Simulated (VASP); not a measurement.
# AcSe (Fm-3m) in VASP: notebook

The runs below take AcSe through single point, with PBE.

Program: VASP 6.6.1. These are calculated values, not measurements. Logs are shortened: lines on timing, memory, paths and dates and some standing lists are left out, and cuts for length are marked.

## Step 1: The cell of the first run

Symmetry: Fm-3m, No. 225, cubic system. The conventional cell has a = 6.196 Å, b = 6.196 Å, c = 6.196 Å, α = 90.00°, β = 90.00°, γ = 90.00°. Ac (site symmetry m-3m) has 6 Se at 3.10 Å within 4.1 Å. Se (site symmetry m-3m) has 6 Ac at 3.10 Å within 4.1 Å.

## Step 2: Single point, PBE (29.74 Å³/atom)

File INCAR:

```
PREC     = Accurate       # precision mode
ENCUT    = 500            # plane-wave cutoff, eV
EDIFF    = 1E-6           # SCF threshold, eV
ISMEAR   = 0              # smearing method
SIGMA    = 0.05           # smearing width, eV
LREAL    = F              # projectors in reciprocal space
LASPH    = T              # aspherical terms in the spheres
NELM     = 200            # most SCF steps
ALGO     = Normal         # electronic algorithm
ISIF     = 2              # what is computed and relaxed
LWAVE    = F              # write WAVECAR
LCHARG   = F              # write CHGCAR
GGA      = PE             # functional
NBANDS   = 16             # bands
GGA_COMPAT= F            
LMAXMIX  = 6              # l up to which the mixer works
```

File KPOINTS:

```
Automatic mesh
0
Gamma
  10 10 10
```

File POSCAR:

```
AcSe
1.0
    0.0000000000      3.0981513485      3.0981513485
    3.0981513485      0.0000000000      3.0981513485
    3.0981513485      3.0981513485      0.0000000000
Ac Se
1 1
Direct
    0.5000000000      0.5000000000      0.5000000000
    0.0000000000      0.0000000000      0.0000000000
```

Potentials or basis: VASP PAW PBE potentials, release 64 (Ac, Se).

Run with:

```
cat potpaw_PBE.64/Ac/POTCAR potpaw_PBE.64/Se/POTCAR > POTCAR
mpirun -np 1 vasp_std > vasp.out
```

OUTCAR:

```text
PREC = Accurate
   ENCUT = 500
   EDIFF = 1E-6
   ISMEAR = 0
   LREAL = F
   LASPH = T
   NELM = 200
   ISIF = 2
   GGA = PE

 ion  position               nearest neighbor table
   1  0.500  0.500  0.500-   2 3.10   2 3.10   2 3.10   2 3.10   2 3.10   2 3.10
   2  0.000  0.000  0.000-   1 3.10   1 3.10   1 3.10   1 3.10   1 3.10   1 3.10

  LATTYP: Found a face centered cubic cell.
 ALAT       =     6.1963026970

  Lattice vectors:

 A1 = (   0.0000000000,   3.0981513485,   3.0981513485)
 A2 = (   3.0981513485,   0.0000000000,   3.0981513485)
 A3 = (   3.0981513485,   3.0981513485,   0.0000000000)

Analysis of symmetry for initial positions (statically):
=====================================================================
 Subroutine PRICEL returns:
 Original cell was already a primitive cell.

 Routine SETGRP: Setting up the symmetry group for a
 face centered cubic supercell.

 Subroutine GETGRP returns: Found 48 space group operations
 (whereof 48 operations were pure point group operations)
 out of a pool of 48 trial point group operations.

The static configuration has the point symmetry O_h .

Analysis of symmetry for dynamics (positions and initial velocities):
=====================================================================
 Subroutine PRICEL returns:
 Original cell was already a primitive cell.

 Routine SETGRP: Setting up the symmetry group for a
 face centered cubic supercell.

 Subroutine GETGRP returns: Found 48 space group operations
 (whereof 48 operations were pure point group operations)
 out of a pool of 48 trial point group operations.

The dynamic configuration has the point symmetry O_h .

 Subroutine INISYM returns: Found 48 space group operations
 (whereof 48 operations are pure point group operations),
 and found     1 'primitive' translations

----------------------------------------------------------------------------------------

                                     Primitive cell

  volume of cell :      59.4755

  direct lattice vectors                    reciprocal lattice vectors
     0.000000000  3.098151349  3.098151349    -0.161386564  0.161386564  0.161386564
     3.098151349  0.000000000  3.098151349     0.161386564 -0.161386564  0.161386564
     3.098151349  3.098151349  0.000000000     0.161386564  0.161386564 -0.161386564

  length of vectors
[... 80 lines left out ...]
   ENCUT  =  500.0 eV  36.75 Ry    6.06 a.u.   7.99  7.99  7.99*2*pi/ulx,y,z
   NELM   =    200;   NELMIN=  2; NELMDL= -5     # of ELM steps
   EDIFF  = 0.1E-05   stopping-criterion for ELM
   LREAL  =      F    real-space projection
   EDIFFG = 0.1E-04   stopping-criterion for IOM
   NSW    =      0    number of steps for IOM
   IBRION =     -1    ionic relax: 0-MD 1-quasi-New 2-CG
   NFREE  =      0    steps in history (QN), initial steepest desc. (CG)
   ISIF   =      2    stress and relaxation
   ISYM   =      2    0-nonsym 1-usesym 2-fastsym
   POTIM  = 0.5000    time-step for ionic-motion
   TEBEG  =    0.0;   TEEND  =   0.0 temperature during run
   PSTRESS=    0.0 pullay stress
   NELECT =      17.0000    total number of electrons
   NUPDOWN=      -1.0000    fix difference up-down
   EMIN   =  10.00;   EMAX   =-10.00  energy-range for DOS
   EFERMI =   0.00;   METHOD = LEGACY
   ISMEAR =     0;   SIGMA  =   0.05  broadening in eV -4-tet -1-fermi 0-gaus
   EFERMI_NEDOS =   21; number of points for ismear=-14 and -15
   IALGO  =     38    algorithm
   IMIX   =      4    mixing-type and parameters
     AMIX     =   0.40;   BMIX     =  1.00
     AMIX_MAG =   1.60;   BMIX_MAG =  1.00
  volume/ion in A,a.u.               =      29.74       200.68
  Fermi-wavevector in a.u.,A,eV,Ry     =   1.078397  2.037874 15.822749  1.162939
  Thomas-Fermi vector in A             =   2.214334
   LORBIT       =      0    0 simple, 1 ext, 2 COOP (PROOUT), +10 PAW based schemes
   GGA     = PE    functional components
   LHFCALC =     F    Hartree Fock is set to
   AEXX    =    0.0000 exact exchange contribution
   IVDW    =     0    specifies the selected vdW correction
   LEPSILON=     F    determine dielectric tensor
   LRPA    =     F    only Hartree local field effects (RPA)
 non-spin polarized calculation
 Gauss-broadening in eV      SIGMA  =   0.05
  energy-cutoff  :      500.00
  volume of cell :       59.48
 maximum number of plane-waves:      1524
   NGX = 15   NGY = 15   NGZ = 15

 number of electron      16.9999998 magnetization

 Free energy of the ion-electron system (eV)
  ---------------------------------------------------
  ext. energy  EPLUGINS =         0.00000000
  ---------------------------------------------------
  free energy    TOTEN  =       -11.24108940 eV

  energy without entropy =      -11.24052032  energy(sigma->0) =      -11.24080486

 E-fermi :   7.4467     XC(G=0):  -9.9910

 val. band max:        7.3774915826   @ k =  -0.4000   0.3000   0.0000
 cond. band min:       7.4551566696   @ k =  -0.1000   0.1000   0.0000
 fundamental gap:      0.0776650870
 Fermi energy:         7.4467369673

 k-point     1 :       0.0000    0.0000    0.0000
  band No.  band energies     occupation
      1     -28.3876      2.00000
      2      -8.0291      2.00000
      3      -8.0291      2.00000
      4      -8.0291      2.00000
      5      -6.9622      2.00000
      6       4.1529      2.00000
[... 433 lines left out ...]
      3      -8.2740      2.00000
      4      -8.2399      2.00000
      5      -6.2180      2.00000
      6       2.8671      2.00000
[... 8 lines left out ...]
     15      11.8294      0.00000
     16      12.2762      0.00000

 [... further k-points ...]

------------------------ aborting loop because EDIFF is reached ----------------------------------------

  FORCE on cell =-STRESS in cart. coord.  units (eV):
  Direction    XX          YY          ZZ          XY          YZ          ZX
  --------------------------------------------------------------------------------------
  -------------------------------------------------------------------------------------
  Total        1.5410565      1.5410565      1.5410565      0.0000000     -0.0000000      0.0000000
  in kB       41.5136817     41.5136817     41.5136817      0.0000000     -0.0000000      0.0000000
  external PRESSURE =      41.5136817 kB  Pullay stress =       0.0000000 kB

 VOLUME and BASIS-vectors are now :
 -----------------------------------------------------------------------------
  energy-cutoff  :      500.00
  volume of cell :       59.48
      direct lattice vectors                 reciprocal lattice vectors
     0.000000000  3.098151349  3.098151349    -0.161386564  0.161386564  0.161386564
     3.098151349  0.000000000  3.098151349     0.161386564 -0.161386564  0.161386564
     3.098151349  3.098151349  0.000000000     0.161386564  0.161386564 -0.161386564

 POSITION                                       TOTAL-FORCE (eV/Angst)
 -----------------------------------------------------------------------------------
      3.09815      3.09815      3.09815         0.000000      0.000000      0.000000
      0.00000      0.00000      0.00000        -0.000000     -0.000000     -0.000000
 -----------------------------------------------------------------------------------
    total drift:                                0.000000     -0.000000     -0.000000

  FREE ENERGIE OF THE ION-ELECTRON SYSTEM (eV)
  ---------------------------------------------------
  free  energy   TOTEN  =       -11.2410893986 eV

  energy  without entropy=      -11.2405203232  energy(sigma->0) =      -11.24080486
```

OSZICAR:

```text
N       E                     dE             d eps       ncg     rms          rms(c)
DAV:   1     0.120611507758E+03    0.12061E+03   -0.63442E+03  1504   0.891E+02
DAV:   2     0.251049671521E+01   -0.11810E+03   -0.11178E+03  1584   0.228E+02
DAV:   3    -0.108434708933E+02   -0.13354E+02   -0.13085E+02  2728   0.741E+01
DAV:   4    -0.113796241515E+02   -0.53615E+00   -0.53529E+00  2272   0.133E+01
DAV:   5    -0.113988371294E+02   -0.19213E-01   -0.19211E-01  2448   0.204E+00    0.145E+01
DAV:   6    -0.112548568802E+02    0.14398E+00   -0.26288E-01  2048   0.260E+00    0.935E+00
DAV:   7    -0.112474093244E+02    0.74476E-02   -0.23413E-01  2464   0.254E+00    0.102E+00
DAV:   8    -0.112409207761E+02    0.64885E-02   -0.49434E-02  2088   0.118E+00    0.141E-01
DAV:   9    -0.112410592964E+02   -0.13852E-03   -0.36186E-03  2088   0.433E-01    0.761E-02
DAV:  10    -0.112410883183E+02   -0.29022E-04   -0.26130E-04  2072   0.978E-02    0.334E-02
DAV:  11    -0.112410903452E+02   -0.20269E-05   -0.62433E-05  2272   0.484E-02    0.156E-02
DAV:  12    -0.112410893986E+02    0.94665E-06   -0.49215E-06  2200   0.160E-02
   1 F= -.11241089E+02 E0= -.11240805E+02  d E =-.569075E-03
```

Run time: 32 s. Hardware: 1 thread of Intel Xeon 8259CL, shared host; peak memory 0.21 GiB.

Results:

- Free energy: -11.2411 eV
- Pressure: 4.2 GPa
- Band gap on the k mesh: zero (an odd number of electrons rules out a gap without spin polarisation)

Caveat: the cell stands under pressure; spin-orbit coupling is left out, which moves the levels of the heavy elements; an odd number of electrons without spin polarisation forces a metal; a magnetic or distorted state may lie lower.

## Step 3: Single point, PBE (30.21 Å³/atom)

This run uses another cell than the first one, of 30.21 Å³/atom.

File INCAR:

```
SYSTEM = AcSe
PREC = Accurate ; ENCUT = 500
EDIFF = 1E-6 ; ISMEAR = 0
SIGMA = 0.05 ; LREAL = .FALSE.
LASPH = .TRUE. ; NELM = 200
ALGO = Normal ; ISIF = 2
LWAVE = .FALSE. ; LCHARG = .FALSE.
GGA = PE ; NBANDS = 16
GGA_COMPAT = .FALSE. ; LMAXMIX = 6
```

File KPOINTS:

```
regular mesh
0
G
  10 10 10
  0 0 0
```

File POSCAR:

```
AcSe
1.0
    0.0000000000      3.1144577085      3.1144577085
    3.1144577085      0.0000000000      3.1144577085
    3.1144577085      3.1144577085      0.0000000000
Ac Se
1 1
Direct
    0.5000000000      0.5000000000      0.5000000000
    0.0000000000      0.0000000000      0.0000000000
```

Potentials or basis: VASP PAW PBE potentials, release 64 (Ac, Se).

Run with:

```
cat potpaw_PBE.64/Ac/POTCAR potpaw_PBE.64/Se/POTCAR > POTCAR
mpirun -np 1 vasp_std > vasp.out
```

Run time: 35 s. Hardware: 1 thread of Intel Xeon 8259CL, shared host; peak memory 0.22 GiB.

It converged, with:

* Free energy: -11.2619 eV
* Pressure: 2.9 GPa
* Band gap on the k mesh: zero (an odd number of electrons rules out a gap without spin polarisation)

Levels at points of the mesh, in eV from the Fermi level:
| k point | band 6 | band 7 | band 8 | band 9 | band 10 | band 11 | band 12 | band 13 |
| --- | --- | --- | --- | --- | --- | --- | --- | --- |
| (0.00, 0.00, 0.00) | -3.29 | -3.29 | -3.29 | -0.07 | 0.15 | 0.15 | 0.15 | 1.27 |
| (0.50, 0.00, 0.00) | -5.96 | -4.67 | -4.67 | 1.57 | 2.65 | 3.19 | 3.19 | 3.20 |
| (0.50, 0.50, 0.00) | -3.59 | -3.30 | -3.30 | -1.88 | 2.60 | 2.70 | 3.62 | 4.03 |

Caveat: spin-orbit coupling is left out, which moves the levels of the heavy elements; an odd number of electrons without spin polarisation forces a metal; a magnetic or distorted state may lie lower.

## Step 4: Single point, PBE (30.84 Å³/atom)

This run uses another cell than the first one, of 30.84 Å³/atom.

File INCAR:

```
ALGO = Normal
EDIFF = 1E-6
ENCUT = 500
GGA = PE
GGA_COMPAT = False
ISIF = 2
ISMEAR = 0
LASPH = True
LCHARG = False
LMAXMIX = 6
LREAL = False
LWAVE = False
NBANDS = 16
NELM = 200
PREC = Accurate
SIGMA = 0.05
```

File KPOINTS:

```
k-points
0
Gamma
  10 10 10
```

File POSCAR:

```
AcSe
1.0
    0.0000000000      3.1359374060      3.1359374060
    3.1359374060      0.0000000000      3.1359374060
    3.1359374060      3.1359374060      0.0000000000
Ac Se
1 1
Direct
    0.5000000000      0.5000000000      0.5000000000
    0.0000000000      0.0000000000      0.0000000000
```

Run with:

```
cat potpaw_PBE.64/Ac/POTCAR potpaw_PBE.64/Se/POTCAR > POTCAR
mpirun -np 1 vasp_std > vasp.out
```

It took 34 s on 1 thread of Intel Xeon 8259CL, shared host; peak memory 0.22 GiB.

It converged, with:

- Free energy: -11.2787 eV
- Pressure: 1.4 GPa
- Band gap on the k mesh: zero (an odd number of electrons rules out a gap without spin polarisation)

Levels at points of the mesh, in eV from the Fermi level:
| k point | band 6 | band 7 | band 8 | band 9 | band 10 | band 11 | band 12 | band 13 |
| --- | --- | --- | --- | --- | --- | --- | --- | --- |
| (0.00, 0.00, 0.00) | -3.30 | -3.30 | -3.30 | -0.18 | 0.14 | 0.14 | 0.14 | 1.24 |
| (0.50, 0.00, 0.00) | -5.91 | -4.63 | -4.63 | 1.54 | 2.56 | 3.10 | 3.10 | 3.16 |
| (0.50, 0.50, 0.00) | -3.64 | -3.33 | -3.33 | -1.84 | 2.45 | 2.63 | 3.56 | 3.98 |

Caveat: spin-orbit coupling is left out, which moves the levels of the heavy elements; an odd number of electrons without spin polarisation forces a metal; a magnetic or distorted state may lie lower.

## Step 5: Single point, PBE (31.63 Å³/atom)

This run uses another cell than the first one, of 31.63 Å³/atom.

File INCAR:

```
  PREC = Accurate
  ENCUT = 500
  EDIFF = 1E-6
  ISMEAR = 0
  SIGMA = 0.05
  LREAL = False
  LASPH = True
  NELM = 200
  ALGO = Normal
  ISIF = 2
  LWAVE = False
  LCHARG = False
  GGA = PE
  NBANDS = 16
  GGA_COMPAT = False
  LMAXMIX = 6
```

File KPOINTS:

```
regular mesh
0
Gamma
  10 10 10
```

File POSCAR:

```
AcSe
1.0
    0.0000000000      3.1623754638      3.1623754638
    3.1623754638      0.0000000000      3.1623754638
    3.1623754638      3.1623754638      0.0000000000
Ac Se
1 1
Direct
    0.5000000000      0.5000000000      0.5000000000
    0.0000000000      0.0000000000      0.0000000000
```

Run with:

```
cat potpaw_PBE.64/Ac/POTCAR potpaw_PBE.64/Se/POTCAR > POTCAR
mpirun -np 1 vasp_std > vasp.out
```

Run time: 53 s. Hardware: 1 thread of Intel Xeon 8259CL, shared host; peak memory 0.25 GiB.

It converged, with:

- Free energy: -11.2838 eV
- Pressure: -0.3 GPa
- Band gap on the k mesh: zero (an odd number of electrons rules out a gap without spin polarisation)

Levels at points of the mesh, in eV from the Fermi level:
```csv
k point,band 5,band 6,band 7,band 8,band 9,band 10,band 11,band 12,band 13,band 14
"(0.00, 0.00, 0.00)",-14.29,-3.29,-3.29,-3.29,-0.32,0.15,0.15,0.15,1.21,1.21
"(0.50, 0.00, 0.00)",-12.82,-5.84,-4.57,-4.57,1.50,2.47,2.99,2.99,3.13,3.13
"(0.50, 0.50, 0.00)",-14.10,-3.70,-3.35,-3.35,-1.78,2.29,2.55,3.50,3.92,4.00
```

Caveat: spin-orbit coupling is left out, which moves the levels of the heavy elements; an odd number of electrons without spin polarisation forces a metal; a magnetic or distorted state may lie lower.

## Step 6: Single point, PBE (31.47 Å³/atom)

This run uses another cell than the first one, of 31.47 Å³/atom.

File INCAR:

```
PREC = Accurate
ENCUT = 500
EDIFF = 1E-6
ISMEAR = 0
SIGMA = 0.05
LREAL = F
LASPH = T
NELM = 200
ALGO = Normal
ISIF = 2
LWAVE = F
LCHARG = F
GGA = PE
NBANDS = 16
GGA_COMPAT = F
LMAXMIX = 6
```

KPOINTS is that of step 5.

File POSCAR:

```
AcSe
1.0
    0.0000000000      3.1571268150      3.1571268150
    3.1571268150      0.0000000000      3.1571268150
    3.1571268150      3.1571268150      0.0000000000
Ac Se
1 1
Direct
    0.5000000000      0.5000000000      0.5000000000
    0.0000000000      0.0000000000      0.0000000000
```

Potentials or basis: VASP PAW PBE potentials, release 64 (Ac, Se).

Run with:

```
cat potpaw_PBE.64/Ac/POTCAR potpaw_PBE.64/Se/POTCAR > POTCAR
mpirun -np 1 vasp_std > vasp.out
```

Wall time 51 s (1 thread of Intel Xeon 8259CL, shared host); peak memory 0.25 GiB.

It converged, with:

| Quantity | Value |
| --- | --- |
| Free energy | -11.2841 eV |
| Pressure | 0.0 GPa |
| Band gap on the k mesh | zero (an odd number of electrons rules out a gap without spin polarisation) |

Levels at points of the mesh, in eV from the Fermi level:
| k point | band 5 | band 6 | band 7 | band 8 | band 9 | band 10 | band 11 | band 12 | band 13 | band 14 |
| --- | --- | --- | --- | --- | --- | --- | --- | --- | --- | --- |
| (0.00, 0.00, 0.00) | -14.30 | -3.29 | -3.29 | -3.29 | -0.29 | 0.15 | 0.15 | 0.15 | 1.21 | 1.21 |
| (0.50, 0.00, 0.00) | -12.80 | -5.86 | -4.58 | -4.58 | 1.51 | 2.48 | 3.01 | 3.01 | 3.14 | 3.14 |
| (0.50, 0.50, 0.00) | -14.11 | -3.69 | -3.35 | -3.35 | -1.80 | 2.32 | 2.56 | 3.51 | 3.93 | 4.04 |

Caveat: spin-orbit coupling is left out, which moves the levels of the heavy elements; an odd number of electrons without spin polarisation forces a metal; a magnetic or distorted state may lie lower.

## Step 7: Summary

```tsv
cell	gap on the mesh (eV)	pressure (GPa)
a = 4.381 Å, angles 60.0°, 2 atoms	none	4.2
a = 4.405 Å, angles 60.0°, 2 atoms	none	2.9
a = 4.435 Å, angles 60.0°, 2 atoms	none	1.4
a = 4.472 Å, angles 60.0°, 2 atoms	none	-0.3
a = 4.465 Å, angles 60.0°, 2 atoms	none	0.0
```

Alike in all rows: task single point; level PBE; potentials or basis VASP PAW PBE potentials, release 64 (Ac, Se); no spin polarisation; k mesh 10 × 10 × 10; cutoff (eV) 500; smearing gaussian 0.05 eV.

Caveats: spin-orbit coupling is left out, which moves the levels of the heavy elements; an odd number of electrons without spin polarisation forces a metal; a magnetic or distorted state may lie lower; the cell stands under pressure (at least some runs).

Absolute energies hang on the potentials; compare differences alone.

The gap in the log of VASP goes by the Fermi energy; the results here count the filled bands.